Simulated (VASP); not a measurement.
Set up this calculation in VASP 6.6.1, as the native input.

```
Task                   : single point
Functional             : PBE
Dispersion             : D4
Potentials or basis    : VASP PAW PBE potentials, release 64 (Si, C, O, Ti_sv)
Cutoff                 : 520 eV
k mesh                 : 12 × 12 × 1
Occupations            : gaussian, width 0.04 eV
Spin                   : no spin polarisation
Dipole correction      : yes
Further INCAR settings : ALGO = Normal; EDIFF = 1e-06; NBANDS = 33; NELMDL = -8
```

The structure of Ti2SiC2O2 (an interface model) lies in POSCAR:

```
Ti2SiC2O2
1.0
    3.0664177510      0.0000000000      0.0000000000
   -1.5332088755      2.6555956710      0.0000000000
    0.0000000000      0.0000000000     22.6000000000
Si C O Ti
1 2 2 2
Direct
    0.3333333333      0.6666666667      0.3358659516
    0.6666666667      0.3333333333      0.3354394833
    0.6666666667      0.3333333333      0.5692455522
    0.0000000000      0.0000000000      0.4727667239
    0.3333333333      0.6666666667      0.6656849020
    0.3333333333      0.6666666667      0.5120758886
    0.0000000000      0.0000000000      0.6266206136
```

These files were run (other wordings do the same):

INCAR

```
PREC = Accurate
ENCUT = 520
EDIFF = 1E-6
ISMEAR = 0
SIGMA = 0.04
LREAL = False
LASPH = True
NELM = 120
ALGO = Normal
ISIF = 2
LWAVE = False
LCHARG = False
LDIPOL = True
IDIPOL = 3
DIPOL = 0.5 0.5 0.503
GGA = PE
IVDW = 13
NBANDS = 33
GGA_COMPAT = False
NELMDL = -8
```

KPOINTS

```
Automatic mesh
0
Gamma
  12 12 1
```

Potentials or basis: VASP PAW PBE potentials, release 64 (Si, C, O, Ti_sv).

Command:

```bash
$ cat potpaw_PBE.64/Si/POTCAR potpaw_PBE.64/C/POTCAR potpaw_PBE.64/O/POTCAR potpaw_PBE.64/Ti_sv/POTCAR > POTCAR
$ mpirun -np 1 vasp_std > vasp.out
```

Results of the run:

The largest force is 0.051 eV/Å, the band gap on the k mesh is 0.06 eV (least direct gap 0.63 eV) and the dispersion energy per atom is -0.193 eV.

It took 4.5 min on 1 thread of Intel(R) Xeon(R) Processor (Emerald Rapids), on a shared host, peak memory 0.36 GiB.
